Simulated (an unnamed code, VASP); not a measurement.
# GdOs3 in VASP and in the unnamed code

The input INCAR:

```
PREC = Accurate
ENCUT = 520
EDIFF = 1E-6
ISMEAR = 0
SIGMA = 0.05
LREAL = False
LASPH = True
NELM = 150
ALGO = Normal
ISIF = 2
LWAVE = False
LCHARG = True
ISPIN = 2
MAGMOM = 7.49 0 0 0
LORBIT = 11
LMAXMIX = 6
GGA = PE
LELF = True
LVHAR = True
NBANDS = 33
```

The input KPOINTS:

```
regular mesh
0
Gamma
  8 8 8
```

File POSCAR:

```
GdOs3
1.0
    4.0654842343      0.0203274212      0.0000000000
    0.0203274212      4.0654842343      0.0000000000
    0.0000000000      0.0000000000      4.0654842343
Gd Os
1 3
Direct
    0.0000000000      0.0000000000      0.0000000000
    0.0000000000      0.5000000000      0.5000000000
    0.5000000000      0.5000000000      0.0000000000
    0.5000000000      0.0000000000      0.5000000000
```

Input for the unnamed code:

```yaml
crystal:
  lattice:
    - [4.0654842343, 0.0203274212, 0.0]
    - [0.0203274212, 4.0654842343, 0.0]
    - [0.0, 0.0, 4.0654842343]
  atoms:
    - { symbol: Gd, position: [0.0, 0.0, 0.0], spin: 7.49 }
    - { symbol: Os, position: [0.0, 0.5, 0.5] }
    - { symbol: Os, position: [0.5, 0.5, 0.0] }
    - { symbol: Os, position: [0.5, 0.0, 0.5] }
basis:
  ecutwfc: 420
  ecutrho_ratio: 4
kpoints:
  mp_grid: { grid: [8, 8, 8] }
hamiltonian:
  xc: pbe
scf:
  occupations: { method: gaussian, width: 0.05 }
output:
  forces: true
  stress: true
  eigenvalues: true
  populations: true
magnetization:
  spin_polarized: true
```

Change from the starting cell: strain e6 = +0.01, atoms carried along.

Alike in both runs: task single point; functional PBE; k mesh 8 × 8 × 8; occupations gaussian, width 0.05 eV; collinear spin.

|  | VASP | unnamed code |
| --- | --- | --- |
| version | VASP 6.6.1 | unnamed code |
| potentials or method | VASP PAW PBE potentials, release 64 (Gd, Os) | scalar-relativistic, plane waves, PAW |
| plane-wave cutoff (eV) | 520 | 420 |
| valence electrons in the cell | 42 | 66 |

```tsv
	VASP	unnamed code	unnamed code less VASP
gap on the k mesh at the Fermi level (eV)	none	none	-
pressure (GPa)	0.3	0.0	-0.29
traceless stress, the component that is largest in VASP (GPa)	-0.88	-0.89	-0.013
net moment per atom (μB)	1.49	1.49	-0.004
size of the moment on the site where the two differ most (μB)	6.68	6.80	+0.121
```

Site moments also hang on the region over which each program counts them. A gap of «none» marks a metal or a gap that the smearing closes. VASP's potentials hold 42 valence electrons a cell and the unnamed code's 66, so a difference there can come from the potentials and not from the codes.

Spin-orbit coupling is off throughout.

How long it took:

|  | VASP | unnamed code |
| --- | --- | --- |
| wall time | not given | 36 s |
| run on | 1 core | 2 threads |
| processor | Intel Xeon 8259CL | Arm Neoverse V1 |
| launch command | `mpirun -np 1 vasp_std > vasp.out` | `dft run input.yaml --threads 2 --pin off --max-ram 2662MiB --backend cpu --events-out ev --progress --plain --runs-dir out` |

Each run was timed once on a shared host, so it is rough. A time includes anything else that the run computed. The unnamed code was a development build. These times show the scale of the cost.
